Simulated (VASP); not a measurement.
# Mg (Fm-3m) in VASP: further runs

Mg is run at these levels: LDA; tasks: single point, relaxation of cell and atoms.

Everything below comes from runs of VASP 6.6.1. Logs are shortened: lines on timing, memory, paths and dates and some standing lists are left out, and cuts for length are marked.

## 1. The cell of the first run

Symmetry: Fm-3m, No. 225, cubic system. Conventional cell: a = 4.131 Å, b = 4.131 Å, c = 4.131 Å, α = 90.00°, β = 90.00°, γ = 90.00°. Within 3.8 Å of Mg (site symmetry m-3m) lie 12 Mg at 2.92 Å.

This isn't the form of Mg at room conditions, which is hcp.

## 2. Single point, LDA (17.62 Å³/atom)

Input file INCAR:

```
SYSTEM = Mg
ALGO = Normal
EDIFF = 1E-6
ENCUT = 600
GGA = CA
GGA_COMPAT = .False.
ISIF = 2
ISMEAR = -1
LASPH = .True.
LCHARG = .True.
LELF = .True.
LREAL = .False.
LVHAR = .True.
LWAVE = .False.
NBANDS = 7
NELM = 120
PREC = Accurate
SIGMA = 0.1
```

Input file KPOINTS:

```
k-points
0
Gamma
  16 16 16
  0 0 0
```

Input file POSCAR:

```
Mg
1.0
    0.0000000000      2.0654979698      2.0654979698
    2.0654979698      0.0000000000      2.0654979698
    2.0654979698      2.0654979698      0.0000000000
Mg
1
Direct
    0.0000000000      0.0000000000      0.0000000000
```

Potentials or basis: VASP PAW LDA potentials, release 64 (Mg).

Started as:

```bash
$ cat potpaw_LDA.64/Mg/POTCAR > POTCAR
$ mpirun -np 1 vasp_std > vasp.out
```

OUTCAR:

```text
SYSTEM = Mg
   EDIFF = 1E-6
   ENCUT = 600
   GGA = CA
   ISIF = 2
   ISMEAR = -1
   LASPH = .True.
   LREAL = .False.
   NELM = 120
   PREC = Accurate

 ion  position               nearest neighbor table
   1  0.000  0.000  0.000-

  LATTYP: Found a face centered cubic cell.
 ALAT       =     4.1309959396

  Lattice vectors:

 A1 = (   0.0000000000,   2.0654979698,   2.0654979698)
 A2 = (   2.0654979698,   0.0000000000,   2.0654979698)
 A3 = (   2.0654979698,   2.0654979698,   0.0000000000)

Analysis of symmetry for initial positions (statically):
=====================================================================
 Subroutine PRICEL returns:
 Original cell was already a primitive cell.

 Routine SETGRP: Setting up the symmetry group for a
 face centered cubic supercell.

 Subroutine GETGRP returns: Found 48 space group operations
 (whereof 48 operations were pure point group operations)
 out of a pool of 48 trial point group operations.

The static configuration has the point symmetry O_h .

Analysis of symmetry for dynamics (positions and initial velocities):
=====================================================================
 Subroutine PRICEL returns:
 Original cell was already a primitive cell.

 Routine SETGRP: Setting up the symmetry group for a
 face centered cubic supercell.

 Subroutine GETGRP returns: Found 48 space group operations
 (whereof 48 operations were pure point group operations)
 out of a pool of 48 trial point group operations.

The dynamic configuration has the point symmetry O_h .

 Subroutine INISYM returns: Found 48 space group operations
 (whereof 48 operations are pure point group operations),
 and found     1 'primitive' translations

----------------------------------------------------------------------------------------

                                     Primitive cell

  volume of cell :      17.6240

  direct lattice vectors                    reciprocal lattice vectors
     0.000000000  2.065497970  2.065497970    -0.242072375  0.242072375  0.242072375
     2.065497970  0.000000000  2.065497970     0.242072375 -0.242072375  0.242072375
     2.065497970  2.065497970  0.000000000     0.242072375  0.242072375 -0.242072375

  length of vectors
     2.921055242  2.921055242  2.921055242     0.419281653  0.419281653  0.419281653

  position of ions in fractional coordinates (direct lattice)
     0.000000000  0.000000000  0.000000000

  ion indices of the primitive-cell ions
   primitive index   ion index
                 1           1

----------------------------------------------------------------------------------------

 KPOINTS: k-points

Automatic generation of k-mesh.
 Grid dimensions read from file:
 generate k-points for:   16   16   16

 Generating k-lattice:

  Cartesian coordinates                     Fractional coordinates (reciprocal lattice)
    -0.015129523  0.015129523  0.015129523     0.062500000  0.000000000  0.000000000
     0.015129523 -0.015129523  0.015129523     0.000000000  0.062500000  0.000000000
     0.015129523  0.015129523 -0.015129523     0.000000000  0.000000000  0.062500000

  Length of vectors
     0.026205103  0.026205103  0.026205103

  Shift w.r.t. Gamma in fractional coordinates (k-lattice)
     0.000000000  0.000000000  0.000000000

 Subroutine IBZKPT returns following result:
 ===========================================

 Found    145 irreducible k-points:

 Following reciprocal coordinates:
            Coordinates               Weight
  0.000000  0.000000  0.000000      1.000000
  0.062500  0.000000  0.000000      8.000000
  0.125000  0.000000  0.000000      8.000000
  0.187500  0.000000  0.000000      8.000000
  0.250000  0.000000  0.000000      8.000000
  0.312500  0.000000  0.000000      8.000000
[... 16 lines left out ...]
 -0.125000  0.062500  0.000000     24.000000
 -0.062500  0.062500  0.000000     12.000000
 [... further k-points ...]
   k-points           NKPTS =    145   k-points in BZ     NKDIM =    145   number of bands    NBANDS=      7
   number of dos      NEDOS =    301   number of ions     NIONS =      1
   total plane-waves  NPLWV =  13824
   dimension x,y,z NGX =    24 NGY =   24 NGZ =   24
   dimension x,y,z NGXF=    48 NGYF=   48 NGZF=   48
   ions per type =               1
   NGX,Y,Z   is equivalent  to a cutoff of  13.66, 13.66, 13.66 a.u.
   NGXF,Y,Z  is equivalent  to a cutoff of  27.32, 27.32, 27.32 a.u.
 SYSTEM =  Mg
   PREC   = accura    normal or accurate (medium, high low for compatibility)
   ISTART =      0    job   : 0-new  1-cont  2-samecut
   ICHARG =      2    charge: 1-file 2-atom 10-const
   ISPIN  =      1    spin polarized calculation?
   LNONCOLLINEAR =      F non collinear calculations
   LSORBIT =      F    spin-orbit coupling
   LASPH  =      T    aspherical Exc in radial PAW
   ENCUT  =  600.0 eV  44.10 Ry    6.64 a.u.   5.83  5.83  5.83*2*pi/ulx,y,z
   NELM   =    120;   NELMIN=  2; NELMDL= -5     # of ELM steps
   EDIFF  = 0.1E-05   stopping-criterion for ELM
   LREAL  =      F    real-space projection
   EDIFFG = 0.1E-04   stopping-criterion for IOM
   NSW    =      0    number of steps for IOM
   IBRION =     -1    ionic relax: 0-MD 1-quasi-New 2-CG
   NFREE  =      0    steps in history (QN), initial steepest desc. (CG)
   ISIF   =      2    stress and relaxation
   ISYM   =      2    0-nonsym 1-usesym 2-fastsym
   POTIM  = 0.5000    time-step for ionic-motion
   TEBEG  =    0.0;   TEEND  =   0.0 temperature during run
   PSTRESS=    0.0 pullay stress
   NELECT =       2.0000    total number of electrons
   NUPDOWN=      -1.0000    fix difference up-down
   EMIN   =  10.00;   EMAX   =-10.00  energy-range for DOS
   EFERMI =   0.00;   METHOD = LEGACY
   ISMEAR =    -1;   SIGMA  =   0.10  broadening in eV -4-tet -1-fermi 0-gaus
   EFERMI_NEDOS =   21; number of points for ismear=-14 and -15
   IALGO  =     38    algorithm
   IMIX   =      4    mixing-type and parameters
     AMIX     =   0.40;   BMIX     =  1.00
     AMIX_MAG =   1.60;   BMIX_MAG =  1.00
  volume/ion in A,a.u.               =      17.62       118.93
  Fermi-wavevector in a.u.,A,eV,Ry     =   0.792593  1.497783  8.547223  0.628203
  Thomas-Fermi vector in A             =   1.898362
   LORBIT       =      0    0 simple, 1 ext, 2 COOP (PROOUT), +10 PAW based schemes
   GGA     = CA    functional components
   LHFCALC =     F    Hartree Fock is set to
   AEXX    =    0.0000 exact exchange contribution
   IVDW    =     0    specifies the selected vdW correction
   LEPSILON=     F    determine dielectric tensor
   LRPA    =     F    only Hartree local field effects (RPA)
 non-spin polarized calculation
  energy-cutoff  :      600.00
  volume of cell :       17.62
 maximum number of plane-waves:       609
   NGX = 11   NGY = 11   NGZ = 11

 number of electron       2.0000000 magnetization

 Free energy of the ion-electron system (eV)
  ---------------------------------------------------
  ext. energy  EPLUGINS =         0.00000000
  ---------------------------------------------------
  free energy    TOTEN  =        -1.67454796 eV

  energy without entropy =       -1.66104600  energy(sigma->0) =       -1.66779698

 E-fermi :   3.9681     XC(G=0):  -9.5753

 val. band max:        3.9480701521   @ k =   0.4375   0.0000   0.0000
 cond. band min:       3.9925662798   @ k =  -0.3750   0.1875   0.0625
 fundamental gap:      0.0444961276
 Fermi energy:         3.9680946440

 k-point     1 :       0.0000    0.0000    0.0000
  band No.  band energies     occupation
      1      -4.1334      2.00000
      2      17.9978      0.00000
      3      17.9978      0.00000
      4      17.9978      0.00000
      5      20.8937      0.00000
      6      21.3964      0.00000
      7      21.3964      0.00000

 k-point     2 :       0.0625    0.0000    0.0000
  band No.  band energies     occupation
      1      -4.0298      2.00000
      2      16.5490      0.00000
      3      17.8593      0.00000
      4      17.8593      0.00000
      5      21.0106      0.00000
      6      21.6826      0.00000
      7      21.6826      0.00000

 k-point     3 :       0.1250    0.0000    0.0000
  band No.  band energies     occupation
      1      -3.7197      2.00000
      2      14.2543      0.00000
      3      17.5527      0.00000
      4      17.5527      0.00000
      5      20.6340      0.00000
      6      22.3589      0.00000
      7      22.3589      0.00000

 k-point     4 :       0.1875    0.0000    0.0000
  band No.  band energies     occupation
      1      -3.2060      2.00000
      2      11.9420      0.00000
      3      17.2319      0.00000
      4      17.2319      0.00000
      5      20.2016      0.00000
      6      21.9873      0.00000
      7      21.9873      0.00000

 k-point     5 :       0.2500    0.0000    0.0000
  band No.  band energies     occupation
      1      -2.4929      2.00000
      2       9.7266      0.00000
      3      16.9742      0.00000
      4      16.9742      0.00000
      5      19.8474      0.00000
      6      20.9753      0.00000
      7      20.9753      0.00000
[... 161 lines left out ...]
 k-point    22 :      -0.1875    0.0625    0.0000
  band No.  band energies     occupation
      1      -2.8995      2.00000
      2      11.2318      0.00000
      3      15.3915      0.00000
      4      18.2165      0.00000
      5      20.4920      0.00000
      6      20.8093      0.00000
      7      22.0449      0.00000

 k-point    23 :      -0.1250    0.0625    0.0000
  band No.  band energies     occupation
      1      -3.4795      2.00000
      2      13.4520      0.00000
      3      15.8448      0.00000
      4      18.3683      0.00000
      5      21.2107      0.00000
      6      21.3124      0.00000
      7      22.5551      0.00000

 k-point    24 :      -0.0625    0.0625    0.0000
  band No.  band energies     occupation
      1      -3.8574      2.00000
      2      15.4685      0.00000
      3      16.6243      0.00000
      4      18.2661      0.00000
      5      21.4037      0.00000
      6      21.4360      0.00000
      7      22.0144      0.00000

 [... further k-points ...]
[... 5 lines left out ...]
  --------------------------------------------------------------------------------------
  -------------------------------------------------------------------------------------
  Total        1.3418179      1.3418179      1.3418179     -0.0000000      0.0000000      0.0000000
  in kB      121.9831559    121.9831559    121.9831559     -0.0000000      0.0000000      0.0000000
  external PRESSURE =     121.9831559 kB  Pullay stress =       0.0000000 kB

 VOLUME and BASIS-vectors are now :
 -----------------------------------------------------------------------------
  energy-cutoff  :      600.00
  volume of cell :       17.62
      direct lattice vectors                 reciprocal lattice vectors
     0.000000000  2.065497970  2.065497970    -0.242072375  0.242072375  0.242072375
     2.065497970  0.000000000  2.065497970     0.242072375 -0.242072375  0.242072375
     2.065497970  2.065497970  0.000000000     0.242072375  0.242072375 -0.242072375

 POSITION                                       TOTAL-FORCE (eV/Angst)
 -----------------------------------------------------------------------------------
      0.00000      0.00000      0.00000         0.000000      0.000000      0.000000
 -----------------------------------------------------------------------------------
    total drift:                               -0.000000      0.000000      0.000000

  FREE ENERGIE OF THE ION-ELECTRON SYSTEM (eV)
  ---------------------------------------------------
  free  energy   TOTEN  =        -1.6745479630 eV

  energy  without entropy=       -1.6610459951  energy(sigma->0) =       -1.66779698
```

Wall time 20 s (1 thread of Intel Xeon 8259CL, shared host); peak memory 0.14 GiB.

What came out:

```yaml
Free_energy: -1.6745 eV
Pressure: 12.2 GPa
Band_gap_on_the_k_mesh: zero (bands 1 and 2 overlap by 2.92 eV)
```

Caveat: the cell stands under pressure.

## 3. Single point, LDA

This run uses another cell than the first one, of 21.78 Å³/atom.

INCAR is that of step 2.

Input file KPOINTS:

```
k-points
0
Gamma
  15 15 15
  0 0 0
```

Input file POSCAR:

```
Mg
1.0
    0.0000000000      2.2167085612      2.2167085612
    2.2167085612      0.0000000000      2.2167085612
    2.2167085612      2.2167085612      0.0000000000
Mg
1
Direct
    0.0000000000      0.0000000000      0.0000000000
```

Potentials or basis: VASP PAW LDA potentials, release 64 (Mg).

Started as:

```bash
$ cat potpaw_LDA.64/Mg/POTCAR > POTCAR
$ mpirun -np 1 vasp_std > vasp.out
```

It took 30 s on 1 thread of Intel Xeon 8259CL, shared host; peak memory 0.15 GiB.

Results (log left out):

```yaml
Free_energy: -1.8033 eV
Pressure: -0.3 GPa
Band_gap_on_the_k_mesh: zero (bands 1 and 2 overlap by 2.28 eV)
```

Levels at points of the mesh, in eV from the Fermi level:
| k point | band 1 | band 2 | band 3 | band 4 |
| --- | --- | --- | --- | --- |
| (0.00, 0.00, 0.00) | -7.11 | 12.65 | 12.65 | 12.65 |

## 4. Relaxation of cell and atoms, LDA

This run uses another cell than the first one, of 21.61 Å³/atom.

Input file INCAR:

```
SYSTEM = Mg
PREC = Accurate
ENCUT = 600
EDIFF = 1E-7
ISMEAR = -1
SIGMA = 0.1
LREAL = .False.
LASPH = .True.
NELM = 120
ALGO = Normal
ISIF = 3
LWAVE = .False.
LCHARG = .False.
GGA = CA
IBRION = 2
NSW = 60
EDIFFG = -0.005
GGA_COMPAT = .False.
NELMIN = 4
```

Input file KPOINTS:

```
regular mesh
0
Gamma
  15 15 15
  0 0 0
```

Input file POSCAR:

```
Mg
1.0
    0.0000000000      2.2106235486      2.2106235486
    2.2106235486      0.0000000000      2.2106235486
    2.2106235486      2.2106235486      0.0000000000
Mg
1
Direct
    0.0000000000      0.0000000000      0.0000000000
```

Potentials or basis: VASP PAW LDA potentials, release 64 (Mg).

Started as:

```bash
$ cat potpaw_LDA.64/Mg/POTCAR > POTCAR
$ mpirun -np 1 vasp_std > vasp.out
```

OUTCAR:

```text
SYSTEM = Mg
   PREC = Accurate
   ENCUT = 600
   EDIFF = 1E-7
   ISMEAR = -1
   LREAL = .False.
   LASPH = .True.
   NELM = 120
   ISIF = 3
   GGA = CA
   IBRION = 2
   NSW = 60
   EDIFFG = -0.005
   NELMIN = 4

 ion  position               nearest neighbor table
   1  0.000  0.000  0.000-

  LATTYP: Found a face centered cubic cell.
 ALAT       =     4.4212470972

  Lattice vectors:

 A1 = (   0.0000000000,   2.2106235486,   2.2106235486)
 A2 = (   2.2106235486,   0.0000000000,   2.2106235486)
 A3 = (   2.2106235486,   2.2106235486,   0.0000000000)

Analysis of symmetry for initial positions (statically):
=====================================================================
 Subroutine PRICEL returns:
 Original cell was already a primitive cell.

 Routine SETGRP: Setting up the symmetry group for a
 face centered cubic supercell.

 Subroutine GETGRP returns: Found 48 space group operations
 (whereof 48 operations were pure point group operations)
 out of a pool of 48 trial point group operations.

The static configuration has the point symmetry O_h .
[... 153 lines left out ...]
  ---------------------------------------------------
  ext. energy  EPLUGINS =         0.00000000
  ---------------------------------------------------
  free energy    TOTEN  =        -1.80350593 eV

  energy without entropy =       -1.78862143  energy(sigma->0) =       -1.79606368

 E-fermi :   2.7520     XC(G=0):  -8.8778

 val. band max:        2.6848458646   @ k =  -0.4000   0.2667   0.0667
 cond. band min:       2.7551349066   @ k =  -0.3333   0.4000   0.2000
 fundamental gap:      0.0702890420
 Fermi energy:         2.7520369551

 k-point     1 :       0.0000    0.0000    0.0000
  band No.  band energies     occupation
      1      -4.3934      2.00000
      2      15.4576      0.00000
      3      15.4576      0.00000
      4      15.4576      0.00000
      5      17.5898      0.00000
[... 177 lines left out ...]
 k-point    24 :       0.2000    0.1333    0.0000
  band No.  band energies     occupation
      1      -3.4724      2.00000
      2      11.1200      0.00000
      3      12.8245      0.00000
      4      13.5063      0.00000
      5      15.3392      0.00000

 [... further k-points ...]
[... 5 lines left out ...]
  --------------------------------------------------------------------------------------
  -------------------------------------------------------------------------------------
  Total       -0.0000420     -0.0000420     -0.0000420      0.0000000     -0.0000000      0.0000000
  in kB       -0.0031180     -0.0031180     -0.0031180      0.0000000     -0.0000000      0.0000000
  external PRESSURE =      -0.0031180 kB  Pullay stress =       0.0000000 kB

 VOLUME and BASIS-vectors are now :
 -----------------------------------------------------------------------------
  energy-cutoff  :      600.00
  volume of cell :       21.61
      direct lattice vectors                 reciprocal lattice vectors
     0.000000000  2.210623549  2.210623549    -0.226180527  0.226180527  0.226180527
     2.210623549  0.000000000  2.210623549     0.226180527 -0.226180527  0.226180527
     2.210623549  2.210623549  0.000000000     0.226180527  0.226180527 -0.226180527

 POSITION                                       TOTAL-FORCE (eV/Angst)
 -----------------------------------------------------------------------------------
      0.00000      0.00000      0.00000         0.000000     -0.000000     -0.000000
 -----------------------------------------------------------------------------------
    total drift:                                0.000000     -0.000000     -0.000000

  FREE ENERGIE OF THE ION-ELECTRON SYSTEM (eV)
  ---------------------------------------------------
  free  energy   TOTEN  =        -1.8035059340 eV

  energy  without entropy=       -1.7886214339  energy(sigma->0) =       -1.79606368

 reached required accuracy - stopping structural energy minimisation
```

OSZICAR:

```text
N       E                     dE             d eps       ncg     rms          rms(c)
DAV:   1    -0.831228434994E+00   -0.83123E+00   -0.87828E+02  1270   0.314E+02
DAV:   2    -0.180890067756E+01   -0.97767E+00   -0.94314E+00  1485   0.178E+01
DAV:   3    -0.181411088332E+01   -0.52102E-02   -0.51826E-02  1610   0.146E+00
DAV:   4    -0.181412537122E+01   -0.14488E-04   -0.14487E-04  1510   0.599E-02
DAV:   5    -0.181412543799E+01   -0.66765E-07   -0.66929E-07  1580   0.330E-03    0.636E-01
DAV:   6    -0.180811629699E+01    0.60091E-02   -0.44053E-04  1400   0.126E-01    0.403E-01
DAV:   7    -0.180350936708E+01    0.46069E-02   -0.15307E-03  1340   0.231E-01    0.211E-02
DAV:   8    -0.180350625154E+01    0.31155E-05   -0.11564E-05  1550   0.228E-02    0.452E-03
DAV:   9    -0.180350594299E+01    0.30855E-06   -0.26709E-07  1415   0.308E-03    0.532E-04
DAV:  10    -0.180350593400E+01    0.89931E-08   -0.18043E-09   860   0.352E-04
   1 F= -.18035059E+01 E0= -.17960637E+01  d E =-.180351E+01
```

CONTCAR:

```text
Mg
   1.00000000000000
     0.0000000000000000    2.2106235486000001    2.2106235486000001
     2.2106235486000001    0.0000000000000000    2.2106235486000001
     2.2106235486000001    2.2106235486000001    0.0000000000000000
  Mg
     1
Direct
     0.0000000000000000    0.0000000000000000    0.0000000000000000

  0.00000000E+00  0.00000000E+00  0.00000000E+00
```

It took 21 s on 1 thread of Intel Xeon 8259CL, shared host; peak memory 0.15 GiB.

Results:

- Free energy: -1.8035 eV
- Pressure after relaxing: 0.0 GPa
- Band gap on the k mesh: zero (bands 1 and 2 overlap by 2.28 eV)

Final structure:
```cif
data_structure
_symmetry_space_group_name_H-M 'P 1'
_symmetry_Int_Tables_number 1
_cell_length_a 3.1263
_cell_length_b 3.1263
_cell_length_c 3.1263
_cell_angle_alpha 60.000
_cell_angle_beta 60.000
_cell_angle_gamma 60.000
_cell_volume 21.61
loop_
_atom_site_label
_atom_site_type_symbol
_atom_site_fract_x
_atom_site_fract_y
_atom_site_fract_z
_atom_site_occupancy
Mg1 Mg 0.00000 0.00000 0.00000 1
```

Levels at points of the mesh, in eV from the Fermi level:
```tsv
k point	band 1	band 2	band 3	band 4	band 5
(0.00, 0.00, 0.00)	-7.15	12.71	12.71	12.71	14.84
```

## 5. Overview

```tsv
task	cell	k mesh	gap on the mesh (eV)	pressure (GPa)
single point	a = 2.921 Å, angles 60.0°, 1 atom	16 × 16 × 16	none	12.2
single point	a = 3.135 Å, angles 60.0°, 1 atom	15 × 15 × 15	none	-0.3
relaxation of cell and atoms	relaxed from a = 3.126 Å, angles 60.0°, 1 atom	15 × 15 × 15	none	0.0
```

Alike in all rows: level LDA; potentials or basis VASP PAW LDA potentials, release 64 (Mg); no spin polarisation; cutoff (eV) 600; smearing fermi-dirac 0.1 eV.

Caveats: the cell stands under pressure (at least some runs).

Total energies depend on the potentials used, so only differences within one code and one set of settings carry meaning.

The gap in the log of VASP goes by the Fermi energy; the results here count the filled bands.